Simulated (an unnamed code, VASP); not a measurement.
One calculation of TaSi5, two programs

File INCAR:

```
SYSTEM = TaSi5
PREC = Accurate
ENCUT = 600
EDIFF = 1E-6
ISMEAR = 0
SIGMA = 0.1
LREAL = .FALSE.
LASPH = .TRUE.
NELM = 60
ALGO = Normal
ISIF = 3
LWAVE = .FALSE.
LCHARG = .FALSE.
GGA = PE
IBRION = 2
NSW = 90
EDIFFG = -0.04
```

The input KPOINTS:

```
regular mesh
0
G
  6 6 4
  0 0 0
```

Contents of POSCAR:

```
TaSi5
1.0
    4.4100788000      0.0000000000      0.0000000000
   -2.2050394000      3.8192402800      0.0000000000
    0.0000000000      0.0000000000      6.3097880300
Ta Si
1 5
Direct
    0.0000000000      0.0000000000      0.0000000000
    0.3333333300      0.6666666700      0.7580293900
    0.3333333300      0.6666666700      0.2419706100
    0.6666666700      0.3333333300      0.2419706100
    0.6666666700      0.3333333300      0.7580293900
    0.0000000000      0.0000000000      0.5000000000
```

Input for the unnamed code:

```yaml
crystal:
  lattice:
    - [4.4100788, 0.0, 0.0]
    - [-2.2050394, 3.81924028, 0.0]
    - [0.0, 0.0, 6.30978803]
  atoms:
    - { symbol: Ta, position: [0.0, 0.0, 0.0] }
    - { symbol: Si, position: [0.33333333, 0.66666667, 0.75802939] }
    - { symbol: Si, position: [0.33333333, 0.66666667, 0.24197061] }
    - { symbol: Si, position: [0.66666667, 0.33333333, 0.24197061] }
    - { symbol: Si, position: [0.66666667, 0.33333333, 0.75802939] }
    - { symbol: Si, position: [0.0, 0.0, 0.5] }
basis:
  ecutwfc: 420
kpoints:
  mp_grid: { grid: [6, 6, 4] }
hamiltonian:
  xc: pbe
scf:
  occupations: { method: gaussian, width: 0.1 }
  lower_state_search: "off"
output:
  forces: true
  stress: true
  eigenvalues: true
relax:
  adjacent_minimum: "off"
  f_tol: 0.04
  max_steps: 70
  cell: { stress_tol: 0.4 }
```

Alike in both runs: task relaxation of cell and atoms; functional PBE; k mesh 6 × 6 × 4; occupations gaussian, width 0.1 eV; no spin polarisation.

|  | VASP | unnamed code |
| --- | --- | --- |
| version | VASP 6.6.1 | unnamed code |
| potentials or method | VASP PAW PBE potentials, release 64 (Ta_pv, Si), cutoff 600 eV | scalar-relativistic, plane waves, PAW |
| valence electrons in the cell | 31 | 33 |

```csv
,VASP,unnamed code,unnamed code less VASP
"gap on the k mesh at the Fermi level, each at its own relaxed structure (eV)",none,none,-
relaxed volume (Å³/atom),14.83,14.84,+0.011
relaxed length of the cell vector where the two differ most in proportion (Å),4.497,4.499,+0.0026
```

A gap of «none» marks a metal or a gap that the smearing closes. VASP's potentials hold 31 valence electrons a cell and the unnamed code's 33, so a difference there can come from the potentials and not from the codes.

Spin-orbit coupling is off throughout. Noted on VASP's run: the volume moved by over 15 %.

How long it took:

|  | unnamed code | VASP |
| --- | --- | --- |
| wall time | 35 s | not given |
| run on | 1 thread | 1 core |
| processor | Arm Neoverse V1 | Intel Xeon 8259CL |
| launch command | `dft run input.yaml --threads 1 --pin off --max-ram 2560MiB --backend cpu --events-out ev --progress --plain --runs-dir out` | `mpirun -np 1 vasp_std > vasp.out` |

Each run was timed once on a host shared with other jobs, which can slow it. The unnamed code's time covers its whole relaxation, of 9 steps. The unnamed code was a development build. These times show the scale of the cost.
